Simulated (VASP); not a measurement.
K2Li2CrO6: density of states with LDA

K2Li2CrO6:

```xyz
11
Lattice="5.2921 0.0000 0.0000 -2.6461 4.5831 0.0000 0.0000 -3.0554 5.8668" Properties=species:S:1:pos:R:3 pbc="T T T"
K     2.6463    1.5276    2.4158
K    -0.0003    0.0002    3.4510
Cr    0.0000    0.0000    0.0000
Li    2.6463   -1.5279    5.1153
Li   -0.0003    3.0556    0.7515
O     3.8783   -2.2392    4.4598
O     2.6461   -0.1048    4.4598
O     1.4138   -2.2392    4.4598
O    -1.2323    3.7669    1.4070
O     1.2323    3.7669    1.4070
O     0.0000    1.6325    1.4070
```

* Program: VASP 6.6.1
* Task: density of states
* Functional: LDA
* Potentials or basis: VASP PAW LDA potentials, release 64 (K_sv, Cr_pv, Li_sv, O)
* Cutoff: 520 eV
* k mesh: 6 × 6 × 6
* Occupations: methfessel-paxton, width 0.0105 eV
* Spin: no spin polarisation
* Dipole correction: no
* k mesh for the DOS: 9 × 9 × 9
* Occupations for the DOS: tetrahedron
* Further INCAR settings: ALGO = Normal; EDIFF = 1e-07

The valence electrons inside the program's atomic spheres are K 7.58; Cr 10.23; Li 2.33; O 4.83.

Levels at points of the mesh, in eV from the Fermi level:
| k point | band 33 | band 34 | band 35 | band 36 | band 37 | band 38 | band 39 | band 40 |
| --- | --- | --- | --- | --- | --- | --- | --- | --- |
| (0.00, 0.00, 0.00) | -0.14 | 0.17 | 0.27 | 0.27 | 0.34 | 0.34 | 0.39 | 0.43 |

Run time: 26 min on 1 thread of Intel(R) Xeon(R) Platinum 8259CL CPU @ 2.50GHz (Skylake/Cascade Lake), with other jobs on the host, peak memory 0.99 GiB.

Caveat: the run has no spin polarisation; semilocal functionals often make such compounds metallic where correlation or magnetic order opens a gap, which also shifts bond lengths. Spin polarisation is off, so any magnetic state and its effect on volume and gap are missing.
